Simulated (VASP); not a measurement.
Here is a VASP 6.6.1 calculation.

File INCAR:

```
SYSTEM = LiPr3N2
PREC     = Accurate       ! precision mode
ENCUT    = 750            ! plane-wave cutoff, eV
EDIFF    = 1E-7           ! SCF threshold, eV
ISMEAR   = 0              ! smearing method
SIGMA    = 0.1            ! smearing width, eV
LREAL    = .False.        ! projectors in reciprocal space
LASPH    = .True.         ! aspherical terms in the spheres
NELM     = 200            ! most SCF steps
ALGO     = Normal         ! electronic algorithm
ISIF     = 3              ! what is computed and relaxed
LWAVE    = .False.        ! write WAVECAR
LCHARG   = .False.        ! write CHGCAR
GGA      = PE             ! functional
IBRION   = 2              ! ionic algorithm
NSW      = 80             ! ionic steps
EDIFFG   = -0.001         ! ionic threshold
GGA_COMPAT= .False.      
NELMIN   = 4            
LMAXMIX  = 6              ! l up to which the mixer works
```

The input KPOINTS:

```
regular mesh
0
Gamma
  12 12 4
  0 0 0
```

File POSCAR:

```
LiPr3N2
1.0
    3.6647409149      0.0000000000      0.0000000000
   -1.8323704574      3.1737587306      0.0000000000
    0.0000000000      0.0000000000     12.0974626022
Li Pr N
1 3 2
Direct
    0.0000000000      0.0000000000      0.0000000000
    0.3333333333      0.6666666667      0.2624275591
    0.6666666667      0.3333333333      0.7375724409
    0.0000000000      0.0000000000      0.5000000000
    0.3333333333      0.6666666667      0.6329563057
    0.6666666667      0.3333333333      0.3670436943
```

Potentials or basis: VASP PAW PBE potentials, release 64 (Li_sv, Pr_3, N), 4f in core.

The run is started by

```bash
$ cat potpaw_PBE.64/Li_sv/POTCAR potpaw_PBE.64/Pr_3/POTCAR potpaw_PBE.64/N/POTCAR > POTCAR
$ mpirun -np 1 vasp_std > vasp.out
```

(1) Estimate the relaxed cell.

(2) Estimate the space group after relaxing (to 0.1 Å).

(3) Predict the relaxed volume.

(4) Predict the band gap on the k mesh.

Answers

(1) a = 3.663 Å, b = 3.663 Å, c = 12.095 Å, α = 90.00°, β = 90.00°, γ = 120.00°.

(2) P-3m1 (No. 164).

(3) 23.42 Å³/atom.

(4) zero (bands 23 and 24 overlap by 0.64 eV).

Caveat: spin-orbit coupling is left out, which moves the levels of the heavy elements; the 4f electrons are frozen in the core, so they carry no moment and show no levels; the run has no spin polarisation.

Cost: the PBE cell relaxation behind this (6 atoms in its input) needed 52 min (wall time) on one MPI rank of Intel Xeon Platinum 8175M (Skylake/Cascade Lake). The host was shared, so the time is rough.
